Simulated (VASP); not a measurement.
Wanted: the native input for a VASP 6.6.1 run.

| Quantity | Value |
| --- | --- |
| Task | single point |
| Functional | PBE |
| Potentials or basis | VASP PAW PBE potentials, release 64 (Hf_pv, F) |
| Cutoff | 600 eV |
| k mesh | 4 × 4 × 3 |
| Occupations | gaussian, width 0.2 eV |
| Spin | no spin polarisation |
| Dipole correction | no |
| Further INCAR settings | ALGO = Normal; EDIFF = 1e-06; NBANDS = 40 |

The structure of Hf4F3 lies in POSCAR:

```
Hf4F3
1.0
    6.3835965777     -0.0000000035      0.0000000000
   -3.1917982858      5.5283568056      0.0000000000
    0.0000000000      0.0000000000      4.1608775282
Hf F
4 3
Direct
    0.5000000000      0.0000000000      0.0000000000
    0.0000000000      0.5000000000      0.0000000000
    0.5000000000      0.5000000000      0.0000000000
    0.0000000000      0.0000000000      0.0000000000
    0.5000000000      0.0000000000      0.5000000000
    0.0000000000      0.5000000000      0.5000000000
    0.5000000000      0.5000000000      0.5000000000
```

The cell was generated, and may not be a known phase.

These files were run (other wordings do the same):

INCAR

```
PREC = Accurate ; ENCUT = 600
EDIFF = 1E-6 ; ISMEAR = 0
SIGMA = 0.2 ; LREAL = False
LASPH = True ; NELM = 120
ALGO = Normal ; ISIF = 2
LWAVE = False ; LCHARG = True
GGA = PE ; LELF = True
LVHAR = True ; NBANDS = 40
GGA_COMPAT = False
```

KPOINTS

```
Automatic mesh
0
Gamma
  4 4 3
```

Potentials or basis: VASP PAW PBE potentials, release 64 (Hf_pv, F).

Launch:

```console
$ cat potpaw_PBE.64/Hf_pv/POTCAR potpaw_PBE.64/F/POTCAR > POTCAR
$ mpirun -np 1 vasp_std > vasp.out
```

Results of the run:

```json
{
 "Pressure": "-1.4 GPa",
 "Band gap on the k mesh": "zero (an odd number of electrons rules out a gap without spin polarisation)"
}
```

Caveat: the k points lie up to 0.50 Å⁻¹ apart, too coarse for converged energies and pressures of a metal; spin-orbit coupling is left out, which moves the levels of the heavy elements; an odd number of electrons without spin polarisation forces a metal; a magnetic or distorted state may lie lower.

Run time: 96 s on 1 thread of Intel Xeon 8481C (shared host), peak memory 0.32 GiB.
